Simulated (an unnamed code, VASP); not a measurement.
## BaHfO3: VASP beside the unnamed code

POSCAR

```
BaHfO3
1.0
    4.3023705340      0.0000000000      0.0000000000
    0.0000000000      4.3023705340      0.0000000000
    0.0000000000      0.0000000000      4.1190220157
Ba Hf O
1 1 3
Direct
    0.0000000000      0.0000000000      0.0000000000
    0.5000000000      0.5000000000      0.5000000000
    0.5000000000      0.5000000000      0.0000000000
    0.5000000000      0.0000000000      0.5000000000
    0.0000000000      0.5000000000      0.5000000000
```

File INCAR.step1:

```
SYSTEM = BaHfO3
PREC = Accurate ; ENCUT = 520
EDIFF = 1E-5 ; ISMEAR = 0
SIGMA = 0.01 ; LREAL = .FALSE.
LASPH = .TRUE. ; NELM = 100
ALGO = Normal ; ISIF = 2
LWAVE = .TRUE. ; GGA = PE
NBANDS = 27 ; KPAR = 2
```

Contents of INCAR.step2:

```
SYSTEM = BaHfO3
PREC = Accurate ; ENCUT = 520
EDIFF = 1E-7 ; ISMEAR = 0
SIGMA = 0.01 ; LREAL = .FALSE.
LASPH = .TRUE. ; NELM = 100
ALGO = Normal ; ISIF = 2
LWAVE = .FALSE. ; LCHARG = .TRUE.
GGA = PE ; LHFCALC = .TRUE.
HFSCREEN = 0.2079 ; PRECFOCK = Fast
LVHAR = .TRUE. ; ISTART = 1
NBANDS = 27 ; KPAR = 2
```

The input KPOINTS:

```
regular mesh
0
G
  4 4 4
  0 0 0
```

Input for the unnamed code:

```yaml
crystal:
  lattice:
    - [4.302370534, 0.0, 0.0]
    - [0.0, 4.302370534, 0.0]
    - [0.0, 0.0, 4.1190220157]
  atoms:
    - { symbol: Ba, position: [0.0, 0.0, 0.0] }
    - { symbol: Hf, position: [0.5, 0.5, 0.5] }
    - { symbol: O, position: [0.5, 0.5, 0.0] }
    - { symbol: O, position: [0.5, 0.0, 0.5] }
    - { symbol: O, position: [0.0, 0.5, 0.5] }
kpoints:
  mp_grid: { grid: [4, 4, 4] }
  band_path:
    path: [[0.0, 0.0, 0.0], [0.0, 0.5, 0.0], [0.5, 0.5, 0.0], [0.5, 0.5, 0.5]]
    npoints: 1
hamiltonian:
  xc: hse06
scf:
  occupations: { method: fixed }
  n_extra_bands: 5
output:
  forces: true
  stress: true
  eigenvalues: true
```

Change from the starting cell: epitaxial_xy strain +3.0%.

Alike in both runs: task single point; functional HSE06; k mesh 4 × 4 × 4; no spin polarisation.

|  | VASP | unnamed code |
| --- | --- | --- |
| version | VASP 6.6.1 | unnamed code |
| potentials or method | VASP PAW PBE potentials, release 64 (Ba_sv, Hf_pv, O) | plane waves, PAW |
| plane-wave cutoff (eV) | 520 | 420 |
| occupations | gaussian, width 0.01 eV | fixed |
| valence electrons in the cell | 38 | 54 |

VASP gave:

* gap on the k mesh at the Fermi level (eV): 4.78
* pressure (GPa): -7.8
* traceless stress, the component that is largest in VASP (GPa): 6.25

**Question.** What did the unnamed code give for the same quantities?

**Answer.** gap on the k mesh at the Fermi level (eV): 4.90; pressure (GPa): -6.7; traceless stress, the component that is largest in VASP (GPa): 6.42.

VASP's potentials hold 38 valence electrons a cell and the unnamed code's 54, so a difference there can come from the potentials and not from the codes. The unnamed code's warnings: stress exchange threshold loose, stress scf threshold loose.

Neither program's run includes spin-orbit coupling.

Cost of the runs:

- unnamed code: 73 s of wall time on 1 NVIDIA H100 GPU, with 2 threads of an AMD EPYC 7R13 (Zen 3).

Each time is that of a single run on a host shared with other jobs, which can slow it. A run may also have computed things that aren't shown. The unnamed code was a development build.
